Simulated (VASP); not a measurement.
# SiMo3 (Pm-3n) in VASP: single point with LDA

Aim: the single point of SiMo3 with LDA.

All numbers are computed with VASP 6.6.1; they aren't measurements. Logs are shortened: lines on timing, memory, paths and dates and some standing lists are left out, and cuts for length are marked.

### Step 1. The cell of the first run

It takes space group Pm-3n (No. 223, cubic). Conventional cell: a = 4.884 Å, b = 4.884 Å, c = 4.884 Å, α = 90.00°, β = 90.00°, γ = 90.00°. Si (site symmetry m-3) has 12 Mo at 2.73 Å within 3.6 Å. Within 3.2 Å of Mo (site symmetry -4m2) lie 10 Mo at 2.44 to 2.99 Å and 4 Si at 2.73 Å. Within 3.2 Å of Mo (site symmetry -4m2) lie 10 Mo at 2.44 to 2.99 Å and 4 Si at 2.73 Å.

### Step 2. Single point, LDA

Input file INCAR:

```
SYSTEM = SiMo3
PREC     = Accurate       ! precision mode
ENCUT    = 520            ! plane-wave cutoff, eV
EDIFF    = 1E-6           ! SCF threshold, eV
ISMEAR   = -1             ! smearing method
SIGMA    = 0.1            ! smearing width, eV
LREAL    = Auto         
LASPH    = .TRUE.         ! aspherical terms in the spheres
NELM     = 80             ! most SCF steps
ALGO     = Normal         ! electronic algorithm
ISIF     = 2              ! what is computed and relaxed
LWAVE    = .FALSE.        ! write WAVECAR
LCHARG   = .FALSE.        ! write CHGCAR
NBANDS   = 106            ! bands
```

Input file KPOINTS:

```
regular mesh
0
G
  4 7 7
  0 0 0
```

Input file POSCAR:

```
SiMo3
1.0
    9.7683551900      0.0000000000      0.0000000000
    0.0000000000      4.8841775900      0.0000000000
    0.0000000000      0.0000000000      4.8841775900
Si Mo
4 12
Direct
    0.0000000000      0.0000000000      0.0000000000
    0.5000000000      0.0000000000      0.0000000000
    0.2500000000      0.5000000000      0.5000000000
    0.7500000000      0.5000000000      0.5000000000
    0.1250000000      0.0000000000      0.5000000000
    0.6250000000      0.0000000000      0.5000000000
    0.2500000000      0.7500000000      0.0000000000
    0.7500000000      0.7500000000      0.0000000000
    0.3750000000      0.0000000000      0.5000000000
    0.8750000000      0.0000000000      0.5000000000
    0.2500000000      0.2500000000      0.0000000000
    0.7500000000      0.2500000000      0.0000000000
    0.0000000000      0.5000000000      0.7500000000
    0.5000000000      0.5000000000      0.7500000000
    0.0000000000      0.5000000000      0.2500000000
    0.5000000000      0.5000000000      0.2500000000
```

Potentials or basis: VASP PAW LDA potentials, release 64 (Si, Mo_sv).

Launch:

```sh
$ cat potpaw_LDA.64/Si/POTCAR potpaw_LDA.64/Mo_sv/POTCAR > POTCAR
$ mpirun -np 1 vasp_std > vasp.out
```

OUTCAR:

```text
SYSTEM = SiMo3
   PREC = Accurate
   ENCUT = 520
   EDIFF = 1E-6
   ISMEAR = -1
   LREAL = Auto
   LASPH = .TRUE.
   NELM = 80
   ISIF = 2

 ion  position               nearest neighbor table
   1  0.000  0.000  0.000-  13 2.73  15 2.73  13 2.73  15 2.73   5 2.73  10 2.73   5 2.73  10 2.73
                            11 2.73  12 2.73   8 2.73   7 2.73
   2  0.500  0.000  0.000-  14 2.73  16 2.73  14 2.73  16 2.73   6 2.73   9 2.73   6 2.73   9 2.73
                            11 2.73  12 2.73   8 2.73   7 2.73
   3  0.250  0.500  0.500-   7 2.73  11 2.73   7 2.73  11 2.73   9 2.73   5 2.73   5 2.73   9 2.73
                            13 2.73  14 2.73  15 2.73  16 2.73
   4  0.750  0.500  0.500-   8 2.73  12 2.73   8 2.73  12 2.73  10 2.73   6 2.73   6 2.73  10 2.73
                            13 2.73  14 2.73  15 2.73  16 2.73
   5  0.125  0.000  0.500-   9 2.44  10 2.44   1 2.73   3 2.73   1 2.73   3 2.73  13 2.99  15 2.99
                             7 2.99   7 2.99  11 2.99  11 2.99  13 2.99  15 2.99
   6  0.625  0.000  0.500-   9 2.44  10 2.44   2 2.73   4 2.73   2 2.73   4 2.73  14 2.99  16 2.99
                             8 2.99   8 2.99  12 2.99  12 2.99  14 2.99  16 2.99
   7  0.250  0.750  0.000-  11 2.44  11 2.44   3 2.73   3 2.73   1 2.73   2 2.73   9 2.99   5 2.99
                             9 2.99   5 2.99  13 2.99  14 2.99  15 2.99  16 2.99
   8  0.750  0.750  0.000-  12 2.44  12 2.44   4 2.73   4 2.73   1 2.73   2 2.73  10 2.99   6 2.99
                            10 2.99   6 2.99  13 2.99  14 2.99  15 2.99  16 2.99
   9  0.375  0.000  0.500-   5 2.44   6 2.44   2 2.73   3 2.73   2 2.73   3 2.73  14 2.99  16 2.99
                             7 2.99   7 2.99  11 2.99  11 2.99  14 2.99  16 2.99
  10  0.875  0.000  0.500-   5 2.44   6 2.44   1 2.73   4 2.73   1 2.73   4 2.73  13 2.99  15 2.99
                             8 2.99   8 2.99  12 2.99  12 2.99  13 2.99  15 2.99
  11  0.250  0.250  0.000-   7 2.44   7 2.44   3 2.73   3 2.73   1 2.73   2 2.73   5 2.99   5 2.99
                             9 2.99   9 2.99  13 2.99  14 2.99  15 2.99  16 2.99
  12  0.750  0.250  0.000-   8 2.44   8 2.44   4 2.73   4 2.73   1 2.73   2 2.73   6 2.99   6 2.99
                            10 2.99  10 2.99  13 2.99  14 2.99  15 2.99  16 2.99
  13  0.000  0.500  0.750-  15 2.44  15 2.44   1 2.73   1 2.73   4 2.73   3 2.73  10 2.99   5 2.99
                             5 2.99  10 2.99   7 2.99  11 2.99  12 2.99   8 2.99
  14  0.500  0.500  0.750-  16 2.44  16 2.44   2 2.73   2 2.73   4 2.73   3 2.73   9 2.99   6 2.99
                             6 2.99   9 2.99   7 2.99  11 2.99  12 2.99   8 2.99
  15  0.000  0.500  0.250-  13 2.44  13 2.44   1 2.73   1 2.73   4 2.73   3 2.73  10 2.99   5 2.99
                             5 2.99  10 2.99   7 2.99  11 2.99  12 2.99   8 2.99
  16  0.500  0.500  0.250-  14 2.44  14 2.44   2 2.73   2 2.73   4 2.73   3 2.73   9 2.99   6 2.99
                             6 2.99   9 2.99   7 2.99  11 2.99  12 2.99   8 2.99

  LATTYP: Found a simple tetragonal cell.
 ALAT       =     4.8841775900
 C/A-ratio  =     2.0000000020

  Lattice vectors:

 A1 = (   0.0000000000,   4.8841775900,   0.0000000000)
 A2 = (   0.0000000000,   0.0000000000,   4.8841775900)
 A3 = (   9.7683551900,   0.0000000000,   0.0000000000)

Analysis of symmetry for initial positions (statically):
=====================================================================
 Subroutine PRICEL returns following result:

  LATTYP: Found a simple cubic cell.
[... 178 lines left out ...]
  Thomas-Fermi vector in A             =   2.622971
   LORBIT       =      0    0 simple, 1 ext, 2 COOP (PROOUT), +10 PAW based schemes
   GGA     = CA    functional components
   LHFCALC =     F    Hartree Fock is set to
   AEXX    =    0.0000 exact exchange contribution
   IVDW    =     0    specifies the selected vdW correction
   LEPSILON=     F    determine dielectric tensor
   LRPA    =     F    only Hartree local field effects (RPA)
 non-spin polarized calculation
  energy-cutoff  :      520.00
  volume of cell :      233.03
 maximum number of plane-waves:      6314
 NGX is ok and might be reduce to    80

 number of electron     183.9999946 magnetization

 Free energy of the ion-electron system (eV)
  ---------------------------------------------------
  ext. energy  EPLUGINS =         0.00000000
  ---------------------------------------------------
  free energy    TOTEN  =      -175.32199822 eV

  energy without entropy =     -175.08119384  energy(sigma->0) =     -175.20159603

 E-fermi :  12.7004     XC(G=0): -13.3133

 val. band max:       12.6579831460   @ k =   0.0000   0.4286   0.1429
 cond. band min:      12.7028698456   @ k =   0.0000   0.4286   0.0000
 fundamental gap:      0.0448866996
 Fermi energy:        12.7003748455

 k-point     1 :       0.0000    0.0000    0.0000
  band No.  band energies     occupation
      1     -48.2308      2.00000
      2     -48.1636      2.00000
      3     -48.1636      2.00000
      4     -48.1155      2.00000
      5     -48.1041      2.00000
      6     -47.9449      2.00000
[... 2557 lines left out ...]
    103      14.3809      0.00000
    104      14.3812      0.00000

 [... further k-points ...]

 [bands above 104 left out]

------------------------ aborting loop because EDIFF is reached ----------------------------------------

  FORCE on cell =-STRESS in cart. coord.  units (eV):
  Direction    XX          YY          ZZ          XY          YZ          ZX
  --------------------------------------------------------------------------------------
  -------------------------------------------------------------------------------------
  Total      -10.0138984    -10.5002173    -10.5002173      0.0000000      0.0000000      0.0000000
  in kB      -68.8508692    -72.1945698    -72.1945698      0.0000000      0.0000000      0.0000000
  external PRESSURE =     -71.0800029 kB  Pullay stress =       0.0000000 kB

 VOLUME and BASIS-vectors are now :
 -----------------------------------------------------------------------------
  energy-cutoff  :      520.00
  volume of cell :      233.03
      direct lattice vectors                 reciprocal lattice vectors
     9.768355190  0.000000000  0.000000000     0.102371380  0.000000000  0.000000000
     0.000000000  4.884177590  0.000000000     0.000000000  0.204742760  0.000000000
     0.000000000  0.000000000  4.884177590     0.000000000  0.000000000  0.204742760

 POSITION                                       TOTAL-FORCE (eV/Angst)
 -----------------------------------------------------------------------------------
      0.00000      0.00000      0.00000        -0.000000     -0.000000      0.000000
      4.88418      0.00000      0.00000        -0.000000     -0.000000      0.000000
      2.44209      2.44209      2.44209        -0.000000     -0.000000      0.000000
      7.32627      2.44209      2.44209        -0.000000     -0.000000      0.000000
      1.22104      0.00000      2.44209         0.000000     -0.000000      0.000000
      6.10522      0.00000      2.44209         0.000000     -0.000000      0.000000
[... 8 lines left out ...]
      0.00000      2.44209      1.22104        -0.000000     -0.000000     -0.007618
      4.88418      2.44209      1.22104        -0.000000     -0.000000     -0.007618
 -----------------------------------------------------------------------------------
    total drift:                                0.000000      0.000000     -0.000000

  FREE ENERGIE OF THE ION-ELECTRON SYSTEM (eV)
  ---------------------------------------------------
  free  energy   TOTEN  =      -175.3219982156 eV

  energy  without entropy=     -175.0811938404  energy(sigma->0) =     -175.20159603
```

OSZICAR:

```text
N       E                     dE             d eps       ncg     rms          rms(c)
DAV:   1     0.247783664719E+04    0.24778E+04   -0.10926E+05  6488   0.179E+03
DAV:   2    -0.393170882757E+02   -0.25172E+04   -0.24676E+04  6562   0.579E+02
DAV:   3    -0.179088443643E+03   -0.13977E+03   -0.13563E+03  8384   0.118E+02
DAV:   4    -0.184069102248E+03   -0.49807E+01   -0.48963E+01  7632   0.169E+01
DAV:   5    -0.184178993868E+03   -0.10989E+00   -0.10908E+00  7632   0.255E+00    0.640E+01
DAV:   6    -0.176125257892E+03    0.80537E+01   -0.29059E+01  6996   0.190E+01    0.167E+01
DAV:   7    -0.175447467318E+03    0.67779E+00   -0.20697E+00  7912   0.463E+00    0.454E+00
DAV:   8    -0.175331056788E+03    0.11641E+00   -0.36352E-01  7716   0.177E+00    0.102E+00
DAV:   9    -0.175328167338E+03    0.28895E-02   -0.10769E-01  7920   0.152E+00    0.799E-01
DAV:  10    -0.175322193244E+03    0.59741E-02   -0.34035E-02  7876   0.828E-01    0.417E-01
DAV:  11    -0.175321997257E+03    0.19599E-03   -0.24815E-03  7888   0.244E-01    0.917E-02
DAV:  12    -0.175322000940E+03   -0.36829E-05   -0.98125E-05  7406   0.454E-02    0.356E-02
DAV:  13    -0.175321998441E+03    0.24993E-05   -0.16248E-05  7496   0.176E-02    0.580E-03
DAV:  14    -0.175321998216E+03    0.22525E-06   -0.13774E-06  4694   0.599E-03
   1 F= -.17532200E+03 E0= -.17520160E+03  d E =-.240804E+00
```

Run time: 25 min. Hardware: 1 thread of Intel Xeon 8481C, shared host; peak memory 0.55 GiB.

Results:

```
Free energy            : -175.3220 eV
Pressure               : -7.1 GPa
Band gap on the k mesh : zero (bands 92 and 93 overlap by 1.78 eV)
```

Caveat: the cell stands under tension.

The gap in the log of VASP goes by the Fermi energy; the results here count the filled bands.